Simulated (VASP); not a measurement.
## KCrP3: single point with LDA

The system is KCrP3.

```xyz
10
Lattice="-0.4039 6.2693 0.0000 2.9345 3.1347 4.6163 2.9345 3.1347 -4.6163" Properties=species:S:1:pos:R:3 pbc="T T T"
P     1.0137    7.5357    0.0000
P     4.4514    5.0029    0.0000
P     2.7326    6.2693   -2.4882
P     2.7326    6.2693    2.4882
P     1.4531    4.5139    0.0000
P     4.0120    8.0247    0.0000
Cr    2.7326    6.2693    0.0000
Cr   -0.2019    3.1347    0.0000
K     2.9345    3.1347   -2.2934
K     2.9345    3.1347    2.2934
```

```json
{"Program": "VASP 6.6.1", "Task": "single point", "Functional": "LDA", "Potentials or basis": "VASP PAW LDA potentials, release 64 (P, Cr_pv, K_sv)", "Cutoff": "500 eV", "k mesh": "6 × 5 × 5", "Occupations": "fermi-dirac, width 0.1 eV", "Spin": "no spin polarisation"}
```

```yaml
Largest_force: 1.904 eV/Å
```

Forces on the atoms (eV/Å):
```
P   -1.249  1.218  0.000
P    1.249 -1.218  0.000
P    0.000  0.000  1.904
P    0.000  0.000 -1.904
P   -0.065  0.373  0.000
P    0.065 -0.373  0.000
Cr   0.000  0.000  0.000
Cr   0.000  0.000  0.000
K    0.000  0.000  0.054
K    0.000  0.000 -0.054
```

Levels at points of the mesh, in eV from the Fermi level:
| k point | band 33 | band 34 | band 35 | band 36 | band 37 | band 38 | band 39 | band 40 |
| --- | --- | --- | --- | --- | --- | --- | --- | --- |
| (0.00, 0.00, 0.00) | -0.16 | -0.04 | -0.01 | 0.12 | 0.23 | 0.87 | 0.91 | 0.97 |
| (0.50, 0.00, 0.00) | -1.49 | -1.41 | -0.88 | -0.79 | 0.37 | 0.60 | 0.95 | 0.95 |

Wall time 7.4 min on 1 thread of Intel Xeon 8481C (shared host), peak memory 0.47 GiB.

Caveat: the cell carries a net charge on a neutralising background, which shifts energy and pressure; the cell is charged against a uniform background, so pressure and absolute levels hang on convention; an odd number of electrons without spin polarisation forces a metal; a magnetic or distorted state may lie lower; the run has no spin polarisation. Spin polarisation is off, so any magnetic state and its effect on volume and gap are missing.
